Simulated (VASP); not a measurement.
Input of a VASP 6.6.1 run:

INCAR

```
PREC     = Accurate       # precision mode
ENCUT    = 520            # plane-wave cutoff, eV
EDIFF    = 1E-7           # SCF threshold, eV
ISMEAR   = -1             # smearing method
SIGMA    = 0.02           # smearing width, eV
LREAL    = Auto         
LASPH    = T              # aspherical terms in the spheres
NELM     = 150            # most SCF steps
ALGO     = Normal         # electronic algorithm
ISIF     = 2              # what is computed and relaxed
LWAVE    = F              # write WAVECAR
LCHARG   = T              # write CHGCAR
ISPIN    = 2              # spin polarisation
MAGMOM   = 0 0 0 0 0 0 0 0 0 0 0 0 0 0 0 0 0 0 0 0.28 0 # initial moments
LORBIT   = 11             # projections on sites
LELF     = T              # ELF
LVHAR    = T            
NBANDS   = 56             # bands
```

File KPOINTS:

```
regular mesh
0
Gamma
  2 2 1
```

POSCAR

```
AlH4C16
1.0
    5.0487420000      0.0000000000      0.0000000000
    2.5243710000      4.3723390000      0.0000000000
    0.0000000000      0.0000000000     14.6764260000
H C Al
4 16 1
Direct
    0.1666721879      0.1666613682      0.0681364795
    0.6666779319      0.1666613682      0.0681364795
    0.1666715721      0.6666683439      0.0681364795
    0.6666575092      0.6666683439      0.0681364795
    0.1666721879      0.1666613682      0.1430866071
    0.6666779319      0.1666613682      0.1430866071
    0.1666715721      0.6666683439      0.1430866071
    0.6666575092      0.6666683439      0.1430866071
   -0.1666613682      0.3333227364      0.1781973350
    0.3333443758      0.3333227364      0.1781973350
   -0.1666619840      0.8333297121      0.1781973350
    0.3333437600      0.8333297121      0.1781973350
   -0.1732533189      0.3458332028      0.2813150831
    0.3280648865      0.3420594789      0.2840201014
   -0.1652999699      0.8397564782      0.2875359437
    0.3313575846      0.8399165755      0.2796934349
   -0.0137460730      0.0104978136      0.3172093805
    0.5016574726      0.0078676425      0.3143067665
   -0.0026034297      0.5054502864      0.3193829342
    0.4959460583      0.5107792420      0.3052991239
    0.1740043837      0.1527100255      0.4141335227
```

Potentials or basis: VASP PAW LDA potentials, release 64 (H, C, Al).

Command:

```bash
$ cat potpaw_LDA.64/H/POTCAR potpaw_LDA.64/C/POTCAR potpaw_LDA.64/Al/POTCAR > POTCAR
$ mpirun -np 1 vasp_std > vasp.out
```

Q: What does it give for the site moments?

A: H +0.00; C +0.02, -0.00, +0.03, +0.00, +0.01, +0.37 (each value once); Al +0.01 μB.

Q: Predict the largest force.

A: 2.787 eV/Å.

Q: Estimate the net moment.

A: 1.00 μB per cell.

Forces in eV/Å, atoms in the order of the input:
```
H    0.012  0.031 -0.303
H   -0.007  0.033 -0.316
H    0.018  0.005 -0.334
H   -0.006  0.029 -0.326
C    0.010  0.047  1.564
C   -0.014 -0.130  1.890
C   -0.162  0.053  1.608
C    0.181  0.070  1.606
C    0.288  0.193 -2.273
C   -0.254  0.248 -1.842
C    0.212  0.010 -0.793
C   -0.101  0.433 -2.751
C   -0.231 -0.786  1.529
C    0.621 -0.210  0.222
C   -1.054 -0.351  0.728
C   -0.248  0.362  2.091
C    1.982 -0.035 -0.609
C   -0.915 -0.326  0.227
C   -0.006  0.136 -0.869
C   -0.289 -0.083 -0.065
Al  -0.037  0.272 -0.986
```

Caveat: the k points lie up to 0.72 Å⁻¹ apart; there is no dipole correction, which matters where the two faces differ.

The LDA single point behind this (21 atoms in its input) needed 12 min of wall time on one MPI rank of Intel Xeon 8259CL. The host was shared, so the time is rough.
